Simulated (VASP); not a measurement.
Write the native input for VASP 6.6.1 that does the following.

| Quantity | Value |
| --- | --- |
| Task | single point |
| Functional | PBE |
| Potentials or basis | VASP PAW PBE potentials, release 64 (S, Mo_sv) |
| Cutoff | 400 eV |
| k mesh | 6 × 6 × 1 |
| Occupations | gaussian, width 0.02 eV |
| Spin | no spin polarisation |
| Dipole correction | yes |
| Further INCAR settings | ALGO = Normal; EDIFF = 1e-06; NBANDS = 20; NELMDL = -8 |

The structure of MoS2 lies in POSCAR:

```
MoS2
1.0
    3.1847944550      0.0000000000      0.0000000000
    1.5923972280      2.7581129040      0.0000000000
    0.0000000000      0.0000000000     26.2508795860
S Mo
2 1
Direct
    0.6666666667      0.6666666667      0.4404698082
    0.6666666667      0.6666666667      0.5595301918
    0.3333333333      0.3333333333      0.5000006507
```

The input as run:

INCAR

```
ALGO = Normal
DIPOL = 0.5 0.5 0.500
EDIFF = 1E-6
ENCUT = 400
GGA = PE
GGA_COMPAT = False
IDIPOL = 3
ISIF = 2
ISMEAR = 0
LASPH = True
LCHARG = True
LDIPOL = True
LELF = True
LREAL = False
LVACPOTAV = True
LVHAR = True
LWAVE = False
NBANDS = 20
NELM = 120
NELMDL = -8
PREC = Accurate
SIGMA = 0.02
```

KPOINTS

```
k-points
0
Gamma
  6 6 1
```

Potentials or basis: VASP PAW PBE potentials, release 64 (S, Mo_sv).

Launch:

```bash
$ cat potpaw_PBE.64/S/POTCAR potpaw_PBE.64/Mo_sv/POTCAR > POTCAR
$ mpirun -np 1 vasp_std > vasp.out
```

It gave:

```yaml
Largest_force: 0.005 eV/Å
Band_gap_on_the_k_mesh: 1.67 eV (least direct gap 1.68 eV)
```

Run time: 49 s on 1 thread of Intel Xeon 8481C, on a shared host, peak memory 0.29 GiB.
